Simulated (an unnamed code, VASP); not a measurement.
Rb in VASP and in the unnamed code

Contents of INCAR:

```
PREC = Accurate
ENCUT = 520
EDIFF = 1E-7
ISMEAR = -1
SIGMA = 0.1
LREAL = False
LASPH = True
NELM = 100
ALGO = Normal
ISIF = 2
LWAVE = False
LCHARG = False
GGA = B5
ALDAX = 1.0
AGGAX = 1.0
AGGAC = 1.0
ALDAC = 0.0
NBANDS = 20
```

KPOINTS

```
Automatic mesh
0
Gamma
  6 6 9
```

The input POSCAR:

```
Rb
1.0
    8.4335123370      0.0000000000      0.0000000000
   -4.2167561685      7.3036359269      0.0000000000
    0.0000000000      0.0000000000      5.0677135432
Rb
3
Direct
    1.0000000000      0.0000000000      1.0000000000
    0.3333333333      0.6666666667      0.5000000000
    0.6666666667      0.3333333333      0.5000000000
```

Input for the unnamed code:

```yaml
crystal:
  lattice:
    - [8.433512337, 0.0, 0.0]
    - [-4.2167561685, 7.3036359269, 0.0]
    - [0.0, 0.0, 5.0677135432]
  atoms:
    - { symbol: Rb, position: [1.0, 0.0, 1.0] }
    - { symbol: Rb, position: [0.3333333333, 0.6666666667, 0.5] }
    - { symbol: Rb, position: [0.6666666667, 0.3333333333, 0.5] }
hamiltonian:
  xc: blyp
  pseudopotentials:
    kind: paw
    paw:
      Rb: "pseudopotentials/Rb.paw"
basis:
  ecutwfc: 420
  fft_grid_basis: typed
kpoints:
  mp_grid: { grid: [6, 6, 9], shift: [0, 0, 0] }
magnetization:
  spin_polarized: false
scf:
  occupations: { method: fermi_dirac, width: 0.1 }
output:
  stress: true
  write_density: true
  write_potential: true
  elf: true
  volumetric_format: npy
```

Alike in both runs: task single point; functional BLYP; k mesh 6 × 6 × 9; occupations fermi-dirac, width 0.1 eV; no spin polarisation.

|  | VASP | unnamed code |
| --- | --- | --- |
| version | VASP 6.6.1 | unnamed code |
| potentials or method | VASP PAW PBE potentials, release 64 (Rb_sv) | plane waves (420 eV) with PAW, scalar-relativistic |
| plane-wave cutoff (eV) | 520 | 420 |
| valence electrons in the cell | 27 | 27 |

|  | VASP | unnamed code | unnamed code less VASP |
| --- | --- | --- | --- |
| pressure (GPa) | -0.1 | -0.1 | 0.00 |

VASP's potentials were made for PBE, not for BLYP.
